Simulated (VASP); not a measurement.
A run of VASP 6.6.1 is set up as follows.

File INCAR:

```
SYSTEM = LiZn12
PREC = Accurate
ENCUT = 650
EDIFF = 1E-6
ISMEAR = -1
SIGMA = 0.1
LREAL = .False.
LASPH = .True.
NELM = 120
ALGO = Normal
ISIF = 2
LWAVE = .False.
LCHARG = .False.
NBANDS = 86
GGA_COMPAT = .False.
```

The input KPOINTS:

```
Automatic mesh
0
Gamma
  4 3 3
  0 0 0
```

File POSCAR:

```
LiZn12
1.0
    5.3200000000      0.0000000000      0.0000000000
   -3.9900000000      6.9108830000      0.0000000000
    0.0000000000      0.0000000000      4.9369600000
Zn Li
12 1
Direct
   -0.0343044141      0.0200043902     -0.0350918379
    0.1646330159      0.2039966528      0.5354744620
    0.0241034069      0.4318837405     -0.1690003565
    0.2630980459      0.5667866176      0.3595161800
   -0.1329077899      0.6576054030      0.1408709003
    0.1058478382      0.7921565160      0.6694376701
    0.3263596192     -0.0324601068      0.2353075577
    0.8039594685      0.2567218979      0.2654297381
    0.4162401454      0.3362505197      0.0578118923
    0.6423898107      0.4896307751      0.5952648999
    0.4879241903      0.7341931559     -0.0954686690
    0.7139723341      0.8881017086      0.4422905999
    0.5651367848      0.1119806253      0.7504685069
```

Potentials or basis: VASP PAW LDA potentials, release 64 (Zn, Li_sv).

Command:

```sh
$ cat potpaw_LDA.64/Zn/POTCAR potpaw_LDA.64/Li_sv/POTCAR > POTCAR
$ mpirun -np 1 vasp_std > vasp.out
```

(1) Predict the largest force.

(2) Predict the band gap on the k mesh.

(3) Predict the pressure.

## Answers

(1) 0.013 eV/Å.

(2) zero (an odd number of electrons rules out a gap without spin polarisation).

(3) -0.8 GPa.

Caveat: the k points lie up to 0.42 Å⁻¹ apart, too coarse for converged energies and pressures of a metal.

Cost: the LDA single point behind this (13 atoms in its input) took 7.1 min (wall time) on one MPI rank of Intel Xeon Platinum 8375C (Ice Lake). The host was shared with other jobs, which can slow a run.
